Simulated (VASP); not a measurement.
# Mn (P6/mmm) in VASP: single point with PBE

Aim: the single point of Mn with PBE.

Everything below comes from runs of VASP 6.6.1. Logs are shortened: lines on timing, memory, paths and dates and some standing lists are left out, and cuts for length are marked.

## Step 1: The cell of the first run

It takes space group P6/mmm (No. 191, hexagonal). The conventional cell has a = 2.162 Å, b = 2.162 Å, c = 1.885 Å, α = 90.00°, β = 90.00°, γ = 120.00°. Within 2.5 Å of Mn (site symmetry 6/mmm) lie 8 Mn at 1.88 to 2.16 Å.

This isn't the form of Mn at room conditions, which is a 58-atom cubic cell.

## Step 2: Single point, PBE, collinear spin, ferromagnetic start

INCAR

```
SYSTEM = Mn
PREC     = Accurate       ! precision mode
ENCUT    = 680            ! plane-wave cutoff, eV
EDIFF    = 1E-6           ! SCF threshold, eV
ISMEAR   = -1             ! smearing method
SIGMA    = 0.08           ! smearing width, eV
LREAL    = .False.        ! projectors in reciprocal space
LASPH    = .True.         ! aspherical terms in the spheres
NELM     = 200            ! most SCF steps
ALGO     = Normal         ! electronic algorithm
ISIF     = 2              ! what is computed and relaxed
LWAVE    = .False.        ! write WAVECAR
LCHARG   = .True.         ! write CHGCAR
ISPIN    = 2              ! spin polarisation
MAGMOM   = 3              ! initial moments
LORBIT   = 11             ! projections on sites
LMAXMIX  = 4              ! l up to which the mixer works
GGA      = PE             ! functional
LELF     = .True.         ! ELF
LVHAR    = .True.       
NBANDS   = 18             ! bands
GGA_COMPAT= .False.
```

KPOINTS

```
Automatic mesh
0
Gamma
  20 20 19
  0 0 0
```

POSCAR

```
Mn
1.0
    2.1623525082      0.0000000000      0.0000000000
   -1.0811762541      1.8726522040      0.0000000000
    0.0000000000      0.0000000000      1.8848887455
Mn
1
Direct
    0.0000000000      0.0000000000      0.0000000000
```

Potentials or basis: VASP PAW PBE potentials, release 64 (Mn_sv).

On the command line:

```
$ cat potpaw_PBE.64/Mn_sv/POTCAR > POTCAR
$ mpirun -np 1 vasp_std > vasp.out
```

OUTCAR:

```text
SYSTEM = Mn
   PREC = Accurate
   ENCUT = 680
   EDIFF = 1E-6
   ISMEAR = -1
   LREAL = .False.
   LASPH = .True.
   NELM = 200
   ISIF = 2
   ISPIN = 2
   LORBIT = 11
   GGA = PE

 ion  position               nearest neighbor table
   1  0.000  0.000  0.000-

  LATTYP: Found a hexagonal cell.
 ALAT       =     2.1623525082
 C/A-ratio  =     0.8716843060

  Lattice vectors:

 A1 = (   2.1623525082,   0.0000000000,   0.0000000000)
 A2 = (  -1.0811762541,   1.8726522040,   0.0000000000)
 A3 = (   0.0000000000,   0.0000000000,   1.8848887455)

Analysis of symmetry for initial positions (statically):
=====================================================================
 Subroutine PRICEL returns:
 Original cell was already a primitive cell.

 Routine SETGRP: Setting up the symmetry group for a
 hexagonal supercell.

 Subroutine GETGRP returns: Found 24 space group operations
 (whereof 24 operations were pure point group operations)
 out of a pool of 24 trial point group operations.

The static configuration has the point symmetry D_6h.

Analysis of symmetry for dynamics (positions and initial velocities):
=====================================================================
 Subroutine PRICEL returns:
 Original cell was already a primitive cell.

 Routine SETGRP: Setting up the symmetry group for a
 hexagonal supercell.

 Subroutine GETGRP returns: Found 24 space group operations
 (whereof 24 operations were pure point group operations)
 out of a pool of 24 trial point group operations.

The dynamic configuration has the point symmetry D_6h.

Analysis of structural, dynamic, and magnetic symmetry:
=====================================================================
 Subroutine PRICEL returns:
 Original cell was already a primitive cell.

 Routine SETGRP: Setting up the symmetry group for a
 hexagonal supercell.

 Subroutine GETGRP returns: Found 24 space group operations
 (whereof 24 operations were pure point group operations)
 out of a pool of 24 trial point group operations.

The overall configuration has the point symmetry D_6h.

 Subroutine INISYM returns: Found 24 space group operations
 (whereof 24 operations are pure point group operations),
 and found     1 'primitive' translations

----------------------------------------------------------------------------------------

                                     Primitive cell

  volume of cell :       7.6325

  direct lattice vectors                    reciprocal lattice vectors
     2.162352508  0.000000000  0.000000000     0.462459287  0.267000994  0.000000000
    -1.081176254  1.872652204  0.000000000     0.000000000  0.534001988  0.000000000
     0.000000000  0.000000000  1.884888746     0.000000000  0.000000000  0.530535291

  length of vectors
     2.162352508  2.162352508  1.884888746     0.534001988  0.534001988  0.530535291

  position of ions in fractional coordinates (direct lattice)
     0.000000000  0.000000000  0.000000000

  ion indices of the primitive-cell ions
   primitive index   ion index
                 1           1

----------------------------------------------------------------------------------------

 KPOINTS: Automatic mesh

Automatic generation of k-mesh.
 Grid dimensions read from file:
 generate k-points for:   20   20   19

 Generating k-lattice:

  Cartesian coordinates                     Fractional coordinates (reciprocal lattice)
     0.023122964  0.013350050  0.000000000     0.050000000  0.000000000  0.000000000
     0.000000000  0.026700099  0.000000000     0.000000000  0.050000000  0.000000000
     0.000000000  0.000000000  0.027922910     0.000000000  0.000000000  0.052631579

  Length of vectors
     0.026700099  0.026700099  0.027922910

  Shift w.r.t. Gamma in fractional coordinates (k-lattice)
     0.000000000  0.000000000  0.000000000

 Subroutine IBZKPT returns following result:
 ===========================================

 Found    440 irreducible k-points:

 Following reciprocal coordinates:
            Coordinates               Weight
  0.000000  0.000000  0.000000      1.000000
  0.050000  0.000000  0.000000      6.000000
  0.100000 -0.000000  0.000000      6.000000
  0.150000 -0.000000  0.000000      6.000000
  0.200000 -0.000000  0.000000      6.000000
  0.250000  0.000000  0.000000      6.000000
[... 16 lines left out ...]
  0.200000  0.100000  0.000000     12.000000
  0.250000  0.100000  0.000000     12.000000
 [... further k-points ...]
   k-points           NKPTS =    440   k-points in BZ     NKDIM =    440   number of bands    NBANDS=     18
   number of dos      NEDOS =    301   number of ions     NIONS =      1
   total plane-waves  NPLWV =   5184
   dimension x,y,z NGX =    18 NGY =   18 NGZ =   16
   dimension x,y,z NGXF=    36 NGYF=   36 NGZF=   32
   ions per type =               1
   NGX,Y,Z   is equivalent  to a cutoff of  13.84, 13.84, 14.11 a.u.
   NGXF,Y,Z  is equivalent  to a cutoff of  27.68, 27.68, 28.22 a.u.
 SYSTEM =  Mn
   PREC   = accura    normal or accurate (medium, high low for compatibility)
   ISTART =      0    job   : 0-new  1-cont  2-samecut
   ICHARG =      2    charge: 1-file 2-atom 10-const
   ISPIN  =      2    spin polarized calculation?
   LNONCOLLINEAR =      F non collinear calculations
   LSORBIT =      F    spin-orbit coupling
   LASPH  =      T    aspherical Exc in radial PAW
   ENCUT  =  680.0 eV  49.98 Ry    7.07 a.u.   4.60  4.60  4.01*2*pi/ulx,y,z
   NELM   =    200;   NELMIN=  2; NELMDL= -5     # of ELM steps
   EDIFF  = 0.1E-05   stopping-criterion for ELM
   LREAL  =      F    real-space projection
   EDIFFG = 0.1E-04   stopping-criterion for IOM
   NSW    =      0    number of steps for IOM
   IBRION =     -1    ionic relax: 0-MD 1-quasi-New 2-CG
   NFREE  =      0    steps in history (QN), initial steepest desc. (CG)
   ISIF   =      2    stress and relaxation
   ISYM   =      2    0-nonsym 1-usesym 2-fastsym
   POTIM  = 0.5000    time-step for ionic-motion
   TEBEG  =    0.0;   TEEND  =   0.0 temperature during run
   PSTRESS=    0.0 pullay stress
   NELECT =      15.0000    total number of electrons
   NUPDOWN=      -1.0000    fix difference up-down
   EMIN   =  10.00;   EMAX   =-10.00  energy-range for DOS
   EFERMI =   0.00;   METHOD = LEGACY
   ISMEAR =    -1;   SIGMA  =   0.08  broadening in eV -4-tet -1-fermi 0-gaus
   EFERMI_NEDOS =   21; number of points for ismear=-14 and -15
   IALGO  =     38    algorithm
   IMIX   =      4    mixing-type and parameters
     AMIX     =   0.40;   BMIX     =  1.00
     AMIX_MAG =   1.60;   BMIX_MAG =  1.00
  volume/ion in A,a.u.               =       7.63        51.51
  Fermi-wavevector in a.u.,A,eV,Ry     =   2.050606  3.875083 57.212271  4.204983
  Thomas-Fermi vector in A             =   3.053479
   LORBIT       =     11    0 simple, 1 ext, 2 COOP (PROOUT), +10 PAW based schemes
   GGA     = PE    functional components
   LHFCALC =     F    Hartree Fock is set to
   AEXX    =    0.0000 exact exchange contribution
   IVDW    =     0    specifies the selected vdW correction
   LEPSILON=     F    determine dielectric tensor
   LRPA    =     F    only Hartree local field effects (RPA)
 spin polarized calculation
  energy-cutoff  :      680.00
  volume of cell :        7.63
 maximum number of plane-waves:       326
   NGX =  9   NGY =  9   NGZ =  9

 number of electron      15.0000017 magnetization       0.0001326

 number of electron      15.0000017 magnetization      -0.0000335

 Free energy of the ion-electron system (eV)
  ---------------------------------------------------
  ext. energy  EPLUGINS =         0.00000000
  ---------------------------------------------------
  free energy    TOTEN  =        -6.68726338 eV

  energy without entropy =       -6.66654863  energy(sigma->0) =       -6.67690600

 E-fermi :  21.4435     XC(G=0): -16.2633

 val. band max:       21.4428954544   @ k =   0.1500   0.0500   0.3684
 cond. band min:      21.4452499662   @ k =   0.2500   0.2000   0.2105
 fundamental gap:      0.0023545117
 Fermi energy:        21.4435338042

 spin component 1

 k-point     1 :       0.0000    0.0000    0.0000
  band No.  band energies     occupation
      1     -59.0326      1.00000
      2     -26.2826      1.00000
      3     -26.2826      1.00000
      4     -25.5737      1.00000
      5      11.4113      1.00000
      6      14.9278      1.00000
[... 10 lines left out ...]
     17      58.4456      0.00000
     18      72.4678      0.00000

 k-point     2 :       0.0500    0.0000    0.0000
  band No.  band energies     occupation
      1     -59.0205      1.00000
      2     -26.3388      1.00000
      3     -26.2949      1.00000
      4     -25.5691      1.00000
      5      11.5510      1.00000
      6      14.9674      1.00000
[... 10 lines left out ...]
     17      58.5227      0.00000
     18      72.8678      0.00000
[... 442 lines left out ...]
 k-point    24 :       0.2500    0.1000    0.0000
  band No.  band energies     occupation
      1     -58.6816      1.00000
      2     -27.7316      1.00000
      3     -26.6966      1.00000
      4     -25.4308      1.00000
      5      14.9152      1.00000
      6      15.8803      1.00000
[... 10 lines left out ...]
     17      68.9371      0.00000
     18      71.1026      0.00000

 [... further k-points ...]

 spin component 2

 k-point     1 :       0.0000    0.0000    0.0000
  band No.  band energies     occupation
      1     -59.0326      1.00000
      2     -26.2826      1.00000
      3     -26.2826      1.00000
      4     -25.5737      1.00000
      5      11.4113      1.00000
      6      14.9278      1.00000
[... 10 lines left out ...]
     17      58.4456      0.00000
     18      72.4677      0.00000

 k-point     2 :       0.0500    0.0000    0.0000
  band No.  band energies     occupation
      1     -59.0205      1.00000
      2     -26.3388      1.00000
      3     -26.2949      1.00000
      4     -25.5691      1.00000
      5      11.5510      1.00000
      6      14.9673      1.00000
[... 10 lines left out ...]
     17      58.5227      0.00000
     18      72.8677      0.00000
[... 442 lines left out ...]
 k-point    24 :       0.2500    0.1000    0.0000
  band No.  band energies     occupation
      1     -58.6817      1.00000
      2     -27.7316      1.00000
      3     -26.6966      1.00000
      4     -25.4308      1.00000
      5      14.9152      1.00000
      6      15.8803      1.00000
[... 10 lines left out ...]
     17      68.9371      0.00000
     18      71.1026      0.00000

 [... further k-points ...]

------------------------ aborting loop because EDIFF is reached ----------------------------------------

  FORCE on cell =-STRESS in cart. coord.  units (eV):
  Direction    XX          YY          ZZ          XY          YZ          ZX
  --------------------------------------------------------------------------------------
  -------------------------------------------------------------------------------------
  Total       10.3946078     10.3946078     10.4656275      0.0000000      0.0000000     -0.0000000
  in kB     2181.9728721   2181.9728720   2196.8809050      0.0000000      0.0000000     -0.0000000
  external PRESSURE =    2186.9422163 kB  Pullay stress =       0.0000000 kB

 VOLUME and BASIS-vectors are now :
 -----------------------------------------------------------------------------
  energy-cutoff  :      680.00
  volume of cell :        7.63
      direct lattice vectors                 reciprocal lattice vectors
     2.162352508  0.000000000  0.000000000     0.462459287  0.267000994  0.000000000
    -1.081176254  1.872652204  0.000000000     0.000000000  0.534001988  0.000000000
     0.000000000  0.000000000  1.884888746     0.000000000  0.000000000  0.530535291

 POSITION                                       TOTAL-FORCE (eV/Angst)
 -----------------------------------------------------------------------------------
      0.00000      0.00000      0.00000         0.000000      0.000000      0.000000
 -----------------------------------------------------------------------------------
    total drift:                               -0.000000      0.000000     -0.000000

  FREE ENERGIE OF THE ION-ELECTRON SYSTEM (eV)
  ---------------------------------------------------
  free  energy   TOTEN  =        -6.6872633794 eV

  energy  without entropy=       -6.6665486295  energy(sigma->0) =       -6.67690600

 total charge

# of ion       s       p       d       tot
------------------------------------------
    1        2.351   6.149   5.245  13.744

 magnetization (x)

# of ion       s       p       d       tot
------------------------------------------
    1       -0.000  -0.000  -0.000  -0.000
```

Wall time 6.6 min (1 thread of AMD EPYC, shared host); peak memory 0.2 GiB.

Results:

- Free energy: -6.6873 eV
- Pressure: 218.7 GPa
- Net moment: 0.00 μB per cell
- Valence electrons inside the program's atomic spheres: Mn 13.74

Caveat: atoms lie so close that the PAW spheres overlap strongly, which falsifies energies and pressures; the cell stands under pressure; the moments typed at the start vanished in this run.
